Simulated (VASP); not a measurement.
# NiO2 (P-3m1) in VASP: a series of runs

NiO2 is run at these levels: PBEsol; tasks: single point.

Program: VASP 6.6.1. These are calculated values, not measurements. Logs are shortened: lines on timing, memory, paths and dates and some standing lists are left out, and cuts for length are marked.

### Step 1. The cell of the first run

It takes space group P-3m1 (No. 164, trigonal). Conventional cell: a = 2.713 Å, b = 2.713 Å, c = 5.234 Å, α = 90.00°, β = 90.00°, γ = 120.00°. Ni (site symmetry -3m) has 6 O at 1.82 Å within 2.4 Å. Within 2.5 Å of O (site symmetry 3m) lie 3 Ni at 1.82 Å and 3 O at 2.41 Å.

### Step 2. Single point, PBEsol

File INCAR:

```
ALGO = Normal
EDIFF = 1E-6
ENCUT = 700
GGA = PS
GGA_COMPAT = F
ISIF = 2
ISMEAR = 0
LASPH = T
LCHARG = T
LELF = T
LREAL = F
LVHAR = T
LWAVE = F
NBANDS = 22
NELM = 120
PREC = Accurate
SIGMA = 0.05
```

File KPOINTS:

```
k-points
0
Gamma
  12 12 6
```

File POSCAR:

```
NiO2
1.0
    2.7134934025      0.0000000000      0.0000000000
   -1.3567467013      2.3499542196      0.0000000000
    0.0000000000      0.0000000000      5.2343287735
Ni O
1 2
Direct
    0.0000000000      0.0000000000      0.5000000000
    0.6666666667      0.3333333333      0.6750910825
    0.3333333333      0.6666666667      0.3249089175
```

Potentials or basis: VASP PAW PBE potentials, release 64 (Ni_sv_GW, O).

Launch:

```
> cat potpaw_PBE.64/Ni_sv_GW/POTCAR potpaw_PBE.64/O/POTCAR > POTCAR
> mpirun -np 1 vasp_std > vasp.out
```

OUTCAR:

```text
EDIFF = 1E-6
   ENCUT = 700
   GGA = PS
   ISIF = 2
   ISMEAR = 0
   LASPH = T
   LREAL = F
   NELM = 120
   PREC = Accurate

 ion  position               nearest neighbor table
   1  0.000  0.000  0.500-   2 1.82   3 1.82   2 1.82   3 1.82   2 1.82   3 1.82
   2  0.667  0.333  0.675-   1 1.82   1 1.82   1 1.82
   3  0.333  0.667  0.325-   1 1.82   1 1.82   1 1.82

  LATTYP: Found a hexagonal cell.
 ALAT       =     2.7134934025
 C/A-ratio  =     1.9290000000

  Lattice vectors:

 A1 = (   2.7134934025,   0.0000000000,   0.0000000000)
 A2 = (  -1.3567467013,   2.3499542196,   0.0000000000)
 A3 = (   0.0000000000,   0.0000000000,   5.2343287735)

Analysis of symmetry for initial positions (statically):
=====================================================================
 Subroutine PRICEL returns:
 Original cell was already a primitive cell.

 Routine SETGRP: Setting up the symmetry group for a
 hexagonal supercell.

 Subroutine GETGRP returns: Found 12 space group operations
 (whereof 12 operations were pure point group operations)
 out of a pool of 24 trial point group operations.

The static configuration has the point symmetry D_3d.

Analysis of symmetry for dynamics (positions and initial velocities):
=====================================================================
 Subroutine PRICEL returns:
 Original cell was already a primitive cell.

 Routine SETGRP: Setting up the symmetry group for a
 hexagonal supercell.

 Subroutine GETGRP returns: Found 12 space group operations
 (whereof 12 operations were pure point group operations)
 out of a pool of 24 trial point group operations.

The dynamic configuration has the point symmetry D_3d.

 Subroutine INISYM returns: Found 12 space group operations
 (whereof 12 operations are pure point group operations),
 and found     1 'primitive' translations

----------------------------------------------------------------------------------------

                                     Primitive cell

  volume of cell :      33.3771

  direct lattice vectors                    reciprocal lattice vectors
     2.713493403  0.000000000  0.000000000     0.368528628  0.212770102  0.000000000
    -1.356746701  2.349954220  0.000000000     0.000000000  0.425540205  0.000000000
     0.000000000  0.000000000  5.234328773     0.000000000  0.000000000  0.191046463

  length of vectors
     2.713493403  2.713493403  5.234328773     0.425540205  0.425540205  0.191046463

  position of ions in fractional coordinates (direct lattice)
     0.000000000  0.000000000  0.500000000
     0.666666667  0.333333333  0.675091083
     0.333333333  0.666666667  0.324908917

  ion indices of the primitive-cell ions
   primitive index   ion index
                 1           1
                 2           2
                 3           3

----------------------------------------------------------------------------------------

 KPOINTS: k-points

Automatic generation of k-mesh.
 Grid dimensions read from file:
 generate k-points for:   12   12    6

 Generating k-lattice:

  Cartesian coordinates                     Fractional coordinates (reciprocal lattice)
     0.030710719  0.017730842  0.000000000     0.083333333  0.000000000  0.000000000
     0.000000000  0.035461684  0.000000000     0.000000000  0.083333333  0.000000000
     0.000000000  0.000000000  0.031841077     0.000000000  0.000000000  0.166666667

  Length of vectors
     0.035461684  0.035461684  0.031841077

  Shift w.r.t. Gamma in fractional coordinates (k-lattice)
     0.000000000  0.000000000  0.000000000

 Subroutine IBZKPT returns following result:
 ===========================================

 Found    100 irreducible k-points:

 Following reciprocal coordinates:
            Coordinates               Weight
  0.000000  0.000000  0.000000      1.000000
  0.083333  0.000000  0.000000      6.000000
  0.166667  0.000000  0.000000      6.000000
  0.250000  0.000000  0.000000      6.000000
  0.333333  0.000000  0.000000      6.000000
  0.416667  0.000000  0.000000      6.000000
[... 16 lines left out ...]
  0.166667  0.000000  0.166667      6.000000
  0.000000  0.166667  0.166667      6.000000
 [... further k-points ...]
   k-points           NKPTS =    100   k-points in BZ     NKDIM =    100   number of bands    NBANDS=     22
   number of dos      NEDOS =    301   number of ions     NIONS =      3
   total plane-waves  NPLWV =  27648
   dimension x,y,z NGX =    24 NGY =   24 NGZ =   48
   dimension x,y,z NGXF=    48 NGYF=   48 NGZF=   96
   ions per type =               1   2
   NGX,Y,Z   is equivalent  to a cutoff of  14.70, 14.70, 15.25 a.u.
   NGXF,Y,Z  is equivalent  to a cutoff of  29.41, 29.41, 30.49 a.u.
 SYSTEM =  unknown system
   PREC   = accura    normal or accurate (medium, high low for compatibility)
   ISTART =      0    job   : 0-new  1-cont  2-samecut
   ICHARG =      2    charge: 1-file 2-atom 10-const
   ISPIN  =      1    spin polarized calculation?
   LNONCOLLINEAR =      F non collinear calculations
   LSORBIT =      F    spin-orbit coupling
   LASPH  =      T    aspherical Exc in radial PAW
   ENCUT  =  700.0 eV  51.45 Ry    7.17 a.u.   5.85  5.85 11.29*2*pi/ulx,y,z
   NELM   =    120;   NELMIN=  2; NELMDL= -5     # of ELM steps
   EDIFF  = 0.1E-05   stopping-criterion for ELM
   LREAL  =      F    real-space projection
   EDIFFG = 0.1E-04   stopping-criterion for IOM
   NSW    =      0    number of steps for IOM
   IBRION =     -1    ionic relax: 0-MD 1-quasi-New 2-CG
   NFREE  =      0    steps in history (QN), initial steepest desc. (CG)
   ISIF   =      2    stress and relaxation
   ISYM   =      2    0-nonsym 1-usesym 2-fastsym
   POTIM  = 0.5000    time-step for ionic-motion
   TEBEG  =    0.0;   TEEND  =   0.0 temperature during run
   PSTRESS=    0.0 pullay stress
   NELECT =      30.0000    total number of electrons
   NUPDOWN=      -1.0000    fix difference up-down
   EMIN   =  10.00;   EMAX   =-10.00  energy-range for DOS
   EFERMI =   0.00;   METHOD = LEGACY
   ISMEAR =     0;   SIGMA  =   0.05  broadening in eV -4-tet -1-fermi 0-gaus
   EFERMI_NEDOS =   21; number of points for ismear=-14 and -15
   IALGO  =     38    algorithm
   IMIX   =      4    mixing-type and parameters
     AMIX     =   0.40;   BMIX     =  1.00
     AMIX_MAG =   1.60;   BMIX_MAG =  1.00
  volume/ion in A,a.u.               =      11.13        75.08
  Fermi-wavevector in a.u.,A,eV,Ry     =   1.579909  2.985596 33.961690  2.496114
  Thomas-Fermi vector in A             =   2.680217
   LORBIT       =      0    0 simple, 1 ext, 2 COOP (PROOUT), +10 PAW based schemes
   GGA     = PS    functional components
   LHFCALC =     F    Hartree Fock is set to
   AEXX    =    0.0000 exact exchange contribution
   IVDW    =     0    specifies the selected vdW correction
   LEPSILON=     F    determine dielectric tensor
   LRPA    =     F    only Hartree local field effects (RPA)
 non-spin polarized calculation
 Gauss-broadening in eV      SIGMA  =   0.05
  energy-cutoff  :      700.00
  volume of cell :       33.38
 maximum number of plane-waves:      1420
   NGX = 11   NGY = 11   NGZ = 23

 number of electron      29.9999978 magnetization

 Free energy of the ion-electron system (eV)
  ---------------------------------------------------
  ext. energy  EPLUGINS =         0.00000000
  ---------------------------------------------------
  free energy    TOTEN  =       -19.66563498 eV

  energy without entropy =      -19.66563498  energy(sigma->0) =      -19.66563498

 E-fermi :   1.9595     XC(G=0): -10.4535

 val. band max:        1.4898332871   @ k =   0.0833   0.0833   0.5000
 cond. band min:       2.7503308716   @ k =   0.2500   0.0000   0.3333
 fundamental gap:      1.2604975844
 Fermi energy:         1.9594576867

 k-point     1 :       0.0000    0.0000    0.0000
  band No.  band energies     occupation
      1    -102.6116      2.00000
      2     -63.1926      2.00000
      3     -63.1926      2.00000
      4     -62.9189      2.00000
      5     -18.8433      2.00000
      6     -16.0109      2.00000
[... 14 lines left out ...]
     21      21.3889      0.00000
     22      22.1303      0.00000

 k-point     2 :       0.0833    0.0000    0.0000
  band No.  band energies     occupation
      1    -102.6113      2.00000
      2     -63.1980      2.00000
      3     -63.1940      2.00000
      4     -62.9183      2.00000
      5     -18.7354      2.00000
      6     -16.0189      2.00000
[... 14 lines left out ...]
     21      21.1609      0.00000
     22      21.4092      0.00000

 k-point     3 :       0.1667    0.0000    0.0000
  band No.  band energies     occupation
      1    -102.6098      2.00000
      2     -63.2122      2.00000
      3     -63.1974      2.00000
      4     -62.9161      2.00000
      5     -18.4270      2.00000
      6     -16.0451      2.00000
[... 14 lines left out ...]
     21      19.7303      0.00000
     22      20.8721      0.00000

 k-point     4 :       0.2500    0.0000    0.0000
  band No.  band energies     occupation
      1    -102.6079      2.00000
      2     -63.2316      2.00000
      3     -63.2020      2.00000
      4     -62.9132      2.00000
      5     -17.9653      2.00000
      6     -16.0952      2.00000
[... 14 lines left out ...]
     21      18.4399      0.00000
     22      20.0937      0.00000

 k-point     5 :       0.3333    0.0000    0.0000
  band No.  band energies     occupation
      1    -102.6061      2.00000
      2     -63.2511      2.00000
      3     -63.2068      2.00000
      4     -62.9103      2.00000
      5     -17.4312      2.00000
      6     -16.1789      2.00000
[... 417 lines left out ...]
 k-point    22 :       0.0000    0.0833    0.1667
  band No.  band energies     occupation
      1    -102.6112      2.00000
      2     -63.1979      2.00000
      3     -63.1940      2.00000
      4     -62.9182      2.00000
      5     -18.7308      2.00000
      6     -16.0284      2.00000
[... 14 lines left out ...]
     21      21.3135      0.00000
     22      21.4078      0.00000

 k-point    23 :       0.1667    0.0000    0.1667
  band No.  band energies     occupation
      1    -102.6098      2.00000
      2     -63.2122      2.00000
      3     -63.1973      2.00000
      4     -62.9161      2.00000
      5     -18.4228      2.00000
      6     -16.0528      2.00000
[... 14 lines left out ...]
     21      19.7185      0.00000
     22      21.1123      0.00000

 k-point    24 :       0.0000    0.1667    0.1667
  band No.  band energies     occupation
      1    -102.6098      2.00000
      2     -63.2122      2.00000
      3     -63.1973      2.00000
      4     -62.9161      2.00000
      5     -18.4225      2.00000
      6     -16.0535      2.00000
[... 14 lines left out ...]
     21      19.8045      0.00000
     22      20.8792      0.00000

 [... further k-points ...]

------------------------ aborting loop because EDIFF is reached ----------------------------------------

  FORCE on cell =-STRESS in cart. coord.  units (eV):
  Direction    XX          YY          ZZ          XY          YZ          ZX
  --------------------------------------------------------------------------------------
  -------------------------------------------------------------------------------------
  Total        3.6313387      3.6313387      1.8788448     -0.0000000      0.0000000      0.0000000
  in kB      174.3123541    174.3123541     90.1887424     -0.0000000      0.0000000      0.0000000
  external PRESSURE =     146.2711502 kB  Pullay stress =       0.0000000 kB

 VOLUME and BASIS-vectors are now :
 -----------------------------------------------------------------------------
  energy-cutoff  :      700.00
  volume of cell :       33.38
      direct lattice vectors                 reciprocal lattice vectors
     2.713493403  0.000000000  0.000000000     0.368528628  0.212770102  0.000000000
    -1.356746701  2.349954220  0.000000000     0.000000000  0.425540205  0.000000000
     0.000000000  0.000000000  5.234328773     0.000000000  0.000000000  0.191046463

 POSITION                                       TOTAL-FORCE (eV/Angst)
 -----------------------------------------------------------------------------------
      0.00000      0.00000      2.61716         0.000000      0.000000      0.000000
      1.35675      0.78332      3.53365        -0.000000     -0.000000      1.138322
     -0.00000      1.56664      1.70068         0.000000      0.000000     -1.138322
 -----------------------------------------------------------------------------------
    total drift:                               -0.000000      0.000000     -0.000000

  FREE ENERGIE OF THE ION-ELECTRON SYSTEM (eV)
  ---------------------------------------------------
  free  energy   TOTEN  =       -19.6656349796 eV

  energy  without entropy=      -19.6656349796  energy(sigma->0) =      -19.66563498
```

Wall time 54 s (1 thread of Intel Xeon 6975P-C (Granite Rapids), shared host); peak memory 0.26 GiB.

What came out:

```yaml
Free_energy: -19.6656 eV
Pressure: 14.6 GPa
Largest_force: 1.138 eV/Å
Band_gap_on_the_k_mesh: 1.26 eV (least direct gap 1.52 eV)
```

Forces on the atoms (eV/Å):
```
Ni   0.000  0.000  0.000
O    0.000  0.000  1.138
O    0.000  0.000 -1.138
```

Caveat: the stress differs along the axes, from 9 to 17 GPa; the PAW data sets were made with another functional, which shifts forces and pressure a little; the run has no spin polarisation. A k mesh can miss the band edges.

(Continued in part 2 of 2.)
